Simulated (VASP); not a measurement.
Write the native input for VASP 6.6.1 that does the following.

```yaml
Task: single point
Functional: BLYP
Potentials_or_basis: VASP PAW PBE potentials, release 64 (Co)
Cutoff: 520 eV
k_mesh: 18 × 18 × 18
Occupations: fermi-dirac, width 0.1 eV
Spin: no spin polarisation
Dipole_correction: no
Further_INCAR_settings: ALGO = Normal; EDIFF = 1e-07; NBANDS = 10
```

The structure of Co lies in POSCAR:

```
Co
1.0
   -1.3847576230      1.3847576230      1.3847576230
    1.3847576230     -1.3847576230      1.3847576230
    1.3847576230      1.3847576230     -1.3847576230
Co
1
Direct
    0.0000000000      0.0000000000      0.0000000000
```

This cell differs from its parent crystal: volume scaled by 0.96.

One way to write it, as run:

INCAR

```
SYSTEM = Co
PREC = Accurate
ENCUT = 520
EDIFF = 1E-7
ISMEAR = -1
SIGMA = 0.1
LREAL = .FALSE.
LASPH = .TRUE.
NELM = 80
ALGO = Normal
ISIF = 2
LWAVE = .FALSE.
LCHARG = .TRUE.
GGA = B5
ALDAX = 1.0
AGGAX = 1.0
AGGAC = 1.0
ALDAC = 0.0
LELF = .TRUE.
LVHAR = .TRUE.
NBANDS = 10
```

KPOINTS

```
Automatic mesh
0
G
  18 18 18
  0 0 0
```

Potentials or basis: VASP PAW PBE potentials, release 64 (Co).

Command:

```bash
$ cat potpaw_PBE.64/Co/POTCAR > POTCAR
$ mpirun -np 1 vasp_std > vasp.out
```

Results of the run:

- Pressure: 8.9 GPa

Caveat: the PAW data sets were made with another functional, which shifts forces and pressure a little; the run has no spin polarisation.

Run time: 15 s on 1 thread of Intel Xeon 6975P-C (shared host), peak memory 0.14 GiB.
